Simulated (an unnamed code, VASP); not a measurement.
One calculation of Ti2W3N5, two programs

```
Ti W N
1.0
     2.87726    0.00000    0.00000
    -1.43863    2.49178    0.00000
     0.00000    0.00000   14.07077
Ti W N
2 3 5
Direct
  0.33333 0.66667 0.19935
  0.33333 0.66667 0.80065
  0.33333 0.66667 0.00000
  0.33333 0.66667 0.39809
  0.33333 0.66667 0.60191
  0.00000 0.00000 0.90299
  0.00000 0.00000 0.09701
  0.00000 0.00000 0.30215
  0.00000 0.00000 0.50000
  0.00000 0.00000 0.69785
```

Alike in both runs: functional PBE; k mesh 12 × 12 × 4; occupations gaussian, width 0.1 eV; no spin polarisation.

The unnamed code relaxed the structure, and its values are those at the end. VASP's run is a single point on that final structure, the one shown.

|  | VASP | unnamed code |
| --- | --- | --- |
| version | VASP 6.6.1 | unnamed code |
| potentials or method | VASP PAW PBE potentials, release 64 (Ti_sv, W_sv, N), cutoff 600 eV | scalar-relativistic, plane waves, PAW |
| valence electrons in the cell | 91 | 91 |

|  | VASP | unnamed code | unnamed code less VASP |
| --- | --- | --- | --- |
| gap on the k mesh at the Fermi level (eV) | none | none | - |
| pressure (GPa) | 1.1 | 0.0 | -1.05 |
| rms of the force components (eV/Å) | 0.021 | 0.002 | -0.0193 |

A gap of «none» marks a metal or a gap that the smearing closes. With one functional, cell and mesh, what is left measures potentials, basis and numerics.

Neither program's run includes spin-orbit coupling.

Time and hardware:

- unnamed code: 5.5 min of wall time on 1 thread of an AMD EPYC (Zen 3), started by `dft run input.yaml --threads 1 --pin off --max-ram 2560MiB --backend cpu --events-out ev --progress --plain --runs-dir out`.

Each time is that of a single run on a shared host, so it is rough. The unnamed code's time covers its whole relaxation, of 6 steps. The unnamed code was a development build. These times show the scale of the cost.
